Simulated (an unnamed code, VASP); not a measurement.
Sn2TeO3: VASP beside the unnamed code

```
Sn Te O
1.0
     4.54579    0.00000    0.00000
     0.00000    4.54579    0.00000
     0.00000    0.00000    5.74293
Sn Te O
2 1 3
Direct
  0.50000 0.00000 0.26670
  0.00000 0.50000 0.26670
  0.00000 0.00000 0.73281
  0.50000 0.00000 0.64682
  0.00000 0.50000 0.64682
  0.00000 0.00000 0.35287
```

Alike in both runs: functional PBE; k mesh 3 × 3 × 2; occupations gaussian, width 0.15 eV; no spin polarisation.

The unnamed code relaxed the structure, and its values are those at the end. VASP's run is a single point on that final structure, the one shown.

```csv
,VASP,unnamed code
version,VASP 6.6.1,unnamed code
potentials or method,"VASP PAW PBE potentials, release 64 (Sn_d, Te, O)","scalar-relativistic, plane waves, PAW"
plane-wave cutoff (eV),600,420
valence electrons in the cell,52,62
```

|  | VASP | unnamed code | unnamed code less VASP |
| --- | --- | --- | --- |
| gap on the k mesh at the Fermi level (eV) | none | none | - |
| pressure (GPa) | -0.5 | -0.3 | +0.16 |
| rms of the force components (eV/Å) | 0.034 | 0.014 | -0.0198 |

A gap of «none» marks a metal or a gap that the smearing closes. VASP's potentials hold 52 valence electrons a cell and the unnamed code's 62, so a difference there can come from the potentials and not from the codes.

The k mesh is coarse, so the values compare programs but aren't converged. Spin-orbit coupling is off throughout.

Time and hardware:

- unnamed code: 26 s of wall time on 1 thread of an Arm Neoverse V1, started by `dft run input.yaml --threads 1 --pin off --max-ram 2560MiB --backend cpu --events-out ev --progress --plain --runs-dir out`.

Each time is that of a single run on a host shared with other jobs, which can slow it. The unnamed code's time covers its whole relaxation, of 7 steps. The unnamed code was a development build.
